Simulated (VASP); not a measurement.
# Mn2B in VASP: relaxation of the atoms with PBE

Aim: the relaxation of the atoms of Mn2B with PBE.

Program: VASP 6.6.1. These are calculated values, not measurements. Logs are shortened: lines on timing, memory, paths and dates and some standing lists are left out, and cuts for length are marked.

## Step 1: The cell of the first run

The cell holds a slab with vacuum, 3 atoms: a = 2.618 Å, b = 2.618 Å, c = 13.060 Å, α = 90.00°, β = 90.00°, γ = 120.00°.

## Step 2: Relaxation of the atoms, PBE, collinear spin, ferromagnetic start

File INCAR:

```
SYSTEM = Mn2B
ALGO = Normal
EDIFF = 1E-7
EDIFFG = -0.01
ENCUT = 450
GGA = PE
GGA_COMPAT = .FALSE.
IBRION = 2
ISIF = 2
ISMEAR = 1
ISPIN = 2
LASPH = .TRUE.
LCHARG = .FALSE.
LMAXMIX = 4
LORBIT = 11
LREAL = .FALSE.
LWAVE = .FALSE.
MAGMOM = 2.5 2.5 0.3
NELM = 200
NELMDL = -8
NELMIN = 4
NSW = 80
PREC = Accurate
SIGMA = 0.05
```

File KPOINTS:

```
k-points
0
G
  7 7 1
  0 0 0
```

File POSCAR:

```
Mn2B
1.0
    2.6180000000      0.0000000000      0.0000000000
   -1.3090000000      2.2672545071      0.0000000000
    0.0000000000      0.0000000000     13.0600000000
Mn B
2 1
Direct
    0.0000000000      0.0000000000      0.2000000000
    0.3333333333      0.6666666667      0.3636751149
    0.6666666667      0.3333333333      0.4831238132
```

Potentials or basis: VASP PAW PBE potentials, release 64 (Mn_pv, B).

Run with:

```bash
$ cat potpaw_PBE.64/Mn_pv/POTCAR potpaw_PBE.64/B/POTCAR > POTCAR
$ mpirun -np 1 vasp_std > vasp.out
```

OUTCAR:

```text
SYSTEM = Mn2B
   EDIFF = 1E-7
   EDIFFG = -0.01
   ENCUT = 450
   GGA = PE
   IBRION = 2
   ISIF = 2
   ISMEAR = 1
   ISPIN = 2
   LASPH = .TRUE.
   LORBIT = 11
   LREAL = .FALSE.
   NELM = 200
   NELMDL = -8
   NELMIN = 4
   NSW = 80
   PREC = Accurate

 ion  position               nearest neighbor table
   1  0.000  0.000  0.200-   2 2.62   2 2.62   2 2.62
   2  0.333  0.667  0.364-   3 2.17   3 2.17   3 2.17   1 2.62   1 2.62   1 2.62
   3  0.667  0.333  0.483-   2 2.17   2 2.17   2 2.17

  LATTYP: Found a hexagonal cell.
 ALAT       =     2.6180000000
 C/A-ratio  =     4.9885408709

  Lattice vectors:

 A1 = (   2.6180000000,   0.0000000000,   0.0000000000)
 A2 = (  -1.3090000000,   2.2672545071,   0.0000000000)
 A3 = (   0.0000000000,   0.0000000000,  13.0600000000)

Analysis of symmetry for initial positions (statically):
=====================================================================
 Subroutine PRICEL returns:
 Original cell was already a primitive cell.

 Routine SETGRP: Setting up the symmetry group for a
 hexagonal supercell.

 Subroutine GETGRP returns: Found  6 space group operations
 (whereof  6 operations were pure point group operations)
 out of a pool of 24 trial point group operations.

The static configuration has the point symmetry C_3v.

Analysis of symmetry for dynamics (positions and initial velocities):
=====================================================================
 Subroutine PRICEL returns:
 Original cell was already a primitive cell.

 Routine SETGRP: Setting up the symmetry group for a
 hexagonal supercell.

 Subroutine GETGRP returns: Found  6 space group operations
 (whereof  6 operations were pure point group operations)
 out of a pool of 24 trial point group operations.

The dynamic configuration has the point symmetry C_3v.

Analysis of structural, dynamic, and magnetic symmetry:
=====================================================================
 Subroutine PRICEL returns:
 Original cell was already a primitive cell.

 Routine SETGRP: Setting up the symmetry group for a
 hexagonal supercell.

 Subroutine GETGRP returns: Found  6 space group operations
 (whereof  6 operations were pure point group operations)
 out of a pool of 24 trial point group operations.

The overall configuration has the point symmetry C_3v.

 Subroutine INISYM returns: Found  6 space group operations
 (whereof  6 operations are pure point group operations),
 and found     1 'primitive' translations

----------------------------------------------------------------------------------------

                                     Primitive cell

  volume of cell :      77.5199

  direct lattice vectors                    reciprocal lattice vectors
     2.618000000  0.000000000  0.000000000     0.381970970  0.220531042  0.000000000
    -1.309000000  2.267254507  0.000000000     0.000000000  0.441062085  0.000000000
     0.000000000  0.000000000 13.060000000     0.000000000  0.000000000  0.076569678

  length of vectors
     2.618000000  2.618000000 13.060000000     0.441062085  0.441062085  0.076569678

  position of ions in fractional coordinates (direct lattice)
     0.000000000  0.000000000  0.200000000
     0.333333333  0.666666667  0.363675115
     0.666666667  0.333333333  0.483123813

  ion indices of the primitive-cell ions
   primitive index   ion index
                 1           1
                 2           2
                 3           3

----------------------------------------------------------------------------------------

 KPOINTS: k-points

Automatic generation of k-mesh.
 Grid dimensions read from file:
 generate k-points for:    7    7    1

 Generating k-lattice:

  Cartesian coordinates                     Fractional coordinates (reciprocal lattice)
     0.054567281  0.031504435  0.000000000     0.142857143  0.000000000  0.000000000
     0.000000000  0.063008869  0.000000000     0.000000000  0.142857143  0.000000000
     0.000000000  0.000000000  0.076569678     0.000000000  0.000000000  1.000000000

  Length of vectors
     0.063008869  0.063008869  0.076569678

  Shift w.r.t. Gamma in fractional coordinates (k-lattice)
     0.000000000  0.000000000  0.000000000

 Subroutine IBZKPT returns following result:
 ===========================================

 Found      8 irreducible k-points:

 Following reciprocal coordinates:
            Coordinates               Weight
  0.000000  0.000000  0.000000      1.000000
  0.142857 -0.000000  0.000000      6.000000
  0.285714 -0.000000  0.000000      6.000000
  0.428571 -0.000000  0.000000      6.000000
  0.142857  0.142857  0.000000      6.000000
  0.285714  0.142857  0.000000     12.000000
  0.428571  0.142857  0.000000      6.000000
  0.285714  0.285714  0.000000      6.000000
   k-points           NKPTS =      8   k-points in BZ     NKDIM =      8   number of bands    NBANDS=     21
   number of dos      NEDOS =    301   number of ions     NIONS =      3
   total plane-waves  NPLWV =  29160
   dimension x,y,z NGX =    18 NGY =   18 NGZ =   90
   dimension x,y,z NGXF=    36 NGYF=   36 NGZF=  180
   ions per type =               2   1
   NGX,Y,Z   is equivalent  to a cutoff of  11.43, 11.43, 11.46 a.u.
   NGXF,Y,Z  is equivalent  to a cutoff of  22.86, 22.86, 22.91 a.u.
 SYSTEM =  Mn2B
   PREC   = accura    normal or accurate (medium, high low for compatibility)
   ISTART =      0    job   : 0-new  1-cont  2-samecut
   ICHARG =      2    charge: 1-file 2-atom 10-const
   ISPIN  =      2    spin polarized calculation?
   LNONCOLLINEAR =      F non collinear calculations
   LSORBIT =      F    spin-orbit coupling
   LASPH  =      T    aspherical Exc in radial PAW
   ENCUT  =  450.0 eV  33.07 Ry    5.75 a.u.   4.53  4.53 22.59*2*pi/ulx,y,z
   NELM   =    200;   NELMIN=  4; NELMDL= -8     # of ELM steps
   EDIFF  = 0.1E-06   stopping-criterion for ELM
   LREAL  =      F    real-space projection
   EDIFFG = -.1E-01   stopping-criterion for IOM
   NSW    =     80    number of steps for IOM
   IBRION =      2    ionic relax: 0-MD 1-quasi-New 2-CG
   NFREE  =      1    steps in history (QN), initial steepest desc. (CG)
   ISIF   =      2    stress and relaxation
   ISYM   =      2    0-nonsym 1-usesym 2-fastsym
   POTIM  = 0.5000    time-step for ionic-motion
   TEBEG  =    0.0;   TEEND  =   0.0 temperature during run
   PSTRESS=    0.0 pullay stress
   NELECT =      29.0000    total number of electrons
   NUPDOWN=      -1.0000    fix difference up-down
   EMIN   =  10.00;   EMAX   =-10.00  energy-range for DOS
   EFERMI =   0.00;   METHOD = LEGACY
   ISMEAR =     1;   SIGMA  =   0.05  broadening in eV -4-tet -1-fermi 0-gaus
   EFERMI_NEDOS =   21; number of points for ismear=-14 and -15
   IALGO  =     38    algorithm
   IMIX   =      4    mixing-type and parameters
     AMIX     =   0.40;   BMIX     =  1.00
     AMIX_MAG =   1.60;   BMIX_MAG =  1.00
  volume/ion in A,a.u.               =      25.84       174.38
  Fermi-wavevector in a.u.,A,eV,Ry     =   1.179605  2.229130 18.932059  1.391467
  Thomas-Fermi vector in A             =   2.315912
   LORBIT       =     11    0 simple, 1 ext, 2 COOP (PROOUT), +10 PAW based schemes
   GGA     = PE    functional components
   LHFCALC =     F    Hartree Fock is set to
   AEXX    =    0.0000 exact exchange contribution
   IVDW    =     0    specifies the selected vdW correction
   LEPSILON=     F    determine dielectric tensor
   LRPA    =     F    only Hartree local field effects (RPA)
 conjugate gradient relaxation of ions
 spin polarized calculation
 Methfessel and Paxton  Order N= 1 SIGMA  =   0.05
  energy-cutoff  :      450.00
  volume of cell :       77.52
 maximum number of plane-waves:      1704
 NGX is ok and might be reduce to    18
   NGX =  9   NGY =  9   NGZ = 45

--------------------------------------- Ionic step        1  -------------------------------------------

 number of electron      29.0000048 magnetization       2.9977038

 Free energy of the ion-electron system (eV)
  ---------------------------------------------------
  ext. energy  EPLUGINS =         0.00000000
  ---------------------------------------------------
  free energy    TOTEN  =       -21.19394613 eV

  energy without entropy =      -21.19387570  energy(sigma->0) =      -21.19392265

------------------------ aborting loop EDIFF was not reached (unconverged)  ----------------------------

  FORCE on cell =-STRESS in cart. coord.  units (eV):
  Direction    XX          YY          ZZ          XY          YZ          ZX
  --------------------------------------------------------------------------------------
  -------------------------------------------------------------------------------------
  Total       -3.5874494     -3.5874494     -3.1453727      0.0000000      0.0000000     -0.0000000
  in kB      -74.1452402    -74.1452402    -65.0084184      0.0000000      0.0000000     -0.0000000
  external PRESSURE =     -71.0996329 kB  Pullay stress =       0.0000000 kB

 VOLUME and BASIS-vectors are now :
 -----------------------------------------------------------------------------
  energy-cutoff  :      450.00
  volume of cell :       77.52
      direct lattice vectors                 reciprocal lattice vectors
     2.618000000  0.000000000  0.000000000     0.381970970  0.220531042  0.000000000
    -1.309000000  2.267254507  0.000000000     0.000000000  0.441062085  0.000000000
     0.000000000  0.000000000 13.060000000     0.000000000  0.000000000  0.076569678
[... 83 lines left out ...]
  FREE ENERGIE OF THE ION-ELECTRON SYSTEM (eV)
  ---------------------------------------------------
  free  energy   TOTEN  =       -21.2925889193 eV

  energy  without entropy=      -21.2933830428  energy(sigma->0) =      -21.29285363

[... ionic steps 4 to 9 ...]

--------------------------------------- Ionic step       10  -------------------------------------------

 number of electron      29.0000051 magnetization       3.2677989

------------------------ aborting loop because EDIFF is reached ----------------------------------------

  FORCE on cell =-STRESS in cart. coord.  units (eV):
  Direction    XX          YY          ZZ          XY          YZ          ZX
  --------------------------------------------------------------------------------------
  -------------------------------------------------------------------------------------
  Total       -0.1971128     -0.1971128     -0.0956430      0.0000000     -0.0000000      0.0000000
  in kB       -4.0739185     -4.0739185     -1.9767443      0.0000000     -0.0000000      0.0000000
  external PRESSURE =      -3.3748604 kB  Pullay stress =       0.0000000 kB
[... 59 lines left out ...]
  energy  without entropy=      -21.6578467109  energy(sigma->0) =      -21.65724990

--------------------------------------- Ionic step       12  -------------------------------------------

 number of electron      29.0000050 magnetization       3.2680392

 Free energy of the ion-electron system (eV)
  ---------------------------------------------------
  ext. energy  EPLUGINS =         0.00000000
  ---------------------------------------------------
  free energy    TOTEN  =       -21.65700114 eV

  energy without entropy =      -21.65790699  energy(sigma->0) =      -21.65730309

 E-fermi :   0.9943     XC(G=0):  -6.5709

 val. band max:        0.8846849797   @ k =   0.2857   0.2857   0.0000
 cond. band min:       1.0241843940   @ k =   0.0000   0.0000   0.0000
 fundamental gap:      0.1394994143
 Fermi energy:         0.9942538372

 spin component 1

 k-point     1 :       0.0000    0.0000    0.0000
  band No.  band energies     occupation
      1     -48.2947      1.00000
      2     -47.9555      1.00000
      3     -47.9555      1.00000
      4     -47.0089      1.00000
      5     -47.0089      1.00000
      6     -46.9836      1.00000
[... 165 lines left out ...]
      4     -47.2924      1.00000
      5     -47.2010      1.00000
      6     -46.9315      1.00000
[... 13 lines left out ...]
     20       4.8384      0.00000
     21       6.1580      0.00000
 Fermi energy:         0.9942538372

 spin component 2

 k-point     1 :       0.0000    0.0000    0.0000
  band No.  band energies     occupation
      1     -46.7836      1.00000
      2     -46.6164      1.00000
      3     -46.6164      1.00000
      4     -45.0709      1.00000
      5     -45.0709      1.00000
      6     -45.0516      1.00000
[... 211 lines left out ...]
  FREE ENERGIE OF THE ION-ELECTRON SYSTEM (eV)
  ---------------------------------------------------
  free  energy   TOTEN  =       -21.6570011373 eV

  energy  without entropy=      -21.6579069906  energy(sigma->0) =      -21.65730309

 reached required accuracy - stopping structural energy minimisation

 total charge

# of ion       s       p       d       tot
------------------------------------------
    1        0.377   6.251   5.011  11.639
    2        0.413   6.445   5.301  12.160
    3        0.776   0.943   0.000   1.719
--------------------------------------------------
tot          1.567  13.639  10.313  25.518

 magnetization (x)

# of ion       s       p       d       tot
------------------------------------------
    1        0.010   0.027   2.780   2.816
    2       -0.007  -0.008   0.303   0.287
    3       -0.007  -0.002   0.000  -0.008
--------------------------------------------------
tot         -0.004   0.016   3.083   3.095
```

Wall time 13 min (1 thread of Oxide Virtual Turin-like, shared host); peak memory 0.17 GiB.

Results:

```yaml
Free_energy: -21.6570 eV
Energy_gained_by_relaxing: 154.4 meV/atom
Ionic_steps: 12
Net_moment: 3.27 μB per cell
Site_moments: Mn +2.82, +0.29; B -0.01 μB
Valence_electrons_inside_the_program's_atomic_spheres: Mn 11.64, 12.16; B 1.72
```

Forces in eV/Å, atoms in the order of the input:
```
Mn   0.000  0.000 -0.003
Mn   0.000  0.000  0.001
B    0.000  0.000  0.001
```

The path:
| step | energy change (eV) | largest force (eV/Å) | pressure (GPa) |
| --- | --- | --- | --- |
| 1 | 0.0000 | 1.6977 | -7.11 |
| 2 | -0.1961 | 1.5402 | -5.47 |
| 3 | -0.0986 | 3.8240 | 5.63 |
| 4 | -0.3679 | 1.1461 | -3.72 |
| 5 | -0.3963 | 1.2111 | 0.44 |
| 6 | -0.4250 | 0.5194 | -1.76 |
| 7 | -0.4253 | 0.5148 | -1.57 |
| 8 | -0.4488 | 0.3380 | -1.16 |
| 9 | -0.4630 | 0.0404 | -0.37 |
| 10 | -0.4630 | 0.0321 | -0.34 |
| 11 | -0.4630 | 0.0380 | -0.47 |
| 12 | -0.4631 | 0.0028 | -0.40 |

Final structure:
```
CELL_PARAMETERS angstrom
2.61800 0.00000 0.00000
-1.30900 2.26725 0.00000
0.00000 0.00000 13.06000
ATOMIC_POSITIONS crystal
Mn 0.00000 0.00000 0.21204
Mn 0.33333 0.66667 0.37074
B 0.66667 0.33333 0.46401
```

Levels at points of the mesh, in eV from the Fermi level:
Spin up:
```csv
k point,band 12,band 13,band 14,band 15,band 16,band 17,band 18,band 19,band 20,band 21
"(0.00, 0.00, 0.00)",-1.87,-1.73,-1.73,-0.66,-0.65,-0.65,0.08,0.08,1.02,3.85
```
Spin down:
```csv
k point,band 9,band 10,band 11,band 12,band 13,band 14,band 15,band 16,band 17,band 18
"(0.00, 0.00, 0.00)",-4.36,-1.44,-1.44,-0.36,0.03,0.03,0.16,0.92,0.92,1.11
```

Caveat: the k points lie up to 0.40 Å⁻¹ apart; there is no dipole correction, which matters where the two faces differ.
